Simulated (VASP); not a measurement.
A run of VASP 6.6.1:

File POSCAR:

```
HfS2
1.0
    3.5248774977      0.0000000000      0.0000000000
   -1.7624387488      3.0526334582      0.0000000000
    0.0000000000      0.0000000000     24.7200000000
S Hf
2 1
Direct
    0.3333333333      0.6666666667      0.5758663796
    0.0000000000      0.0000000000      0.6955253138
    0.6666666667      0.3333333333      0.6359544772
```

INCAR.step1

```
SYSTEM = HfS2
PREC = Accurate
ENCUT = 400
EDIFF = 1E-5
ISMEAR = 0
SIGMA = 0.04
LREAL = .False.
LASPH = .True.
NELM = 120
ALGO = Normal
ISIF = 2
LWAVE = .True.
LCHARG = .False.
LDIPOL = .True.
IDIPOL = 3
DIPOL = 0.5 0.5 0.636
GGA = PE
NBANDS = 18
GGA_COMPAT = .False.
NELMDL = -8
```

INCAR.step2

```
SYSTEM = HfS2
PREC = Accurate
ENCUT = 400
EDIFF = 1E-6
ISMEAR = 0
SIGMA = 0.04
LREAL = .False.
LASPH = .True.
NELM = 120
ALGO = Normal
ISIF = 2
LWAVE = .False.
LCHARG = .False.
LDIPOL = .True.
IDIPOL = 3
DIPOL = 0.5 0.5 0.636
GGA = PE
LHFCALC = .True.
HFSCREEN = 0.2079
PRECFOCK = Normal
ISTART = 1
NBANDS = 18
GGA_COMPAT = .False.
```

Contents of KPOINTS:

```
regular mesh
0
Gamma
  6 6 1
  0 0 0
```

Potentials or basis: VASP PAW PBE potentials, release 64 (S, Hf_pv).

Run with:

```console
$ cat potpaw_PBE.64/S/POTCAR potpaw_PBE.64/Hf_pv/POTCAR > POTCAR
$ cp INCAR.step1 INCAR
$ mpirun -np 1 vasp_std > vasp.out
$ cp INCAR.step2 INCAR
$ mpirun -np 1 vasp_std > vasp.out
```

Hardware: 1 thread of AMD EPYC 7R43 64-Core Processor (Zen 3), with other jobs on the host.

Task: How long does it take, and how much memory?

Result: Wall time 26 min on 1 thread of AMD EPYC 7R43 64-Core Processor (Zen 3) (shared host), peak memory 0.36 GiB. Counts: k points 7.
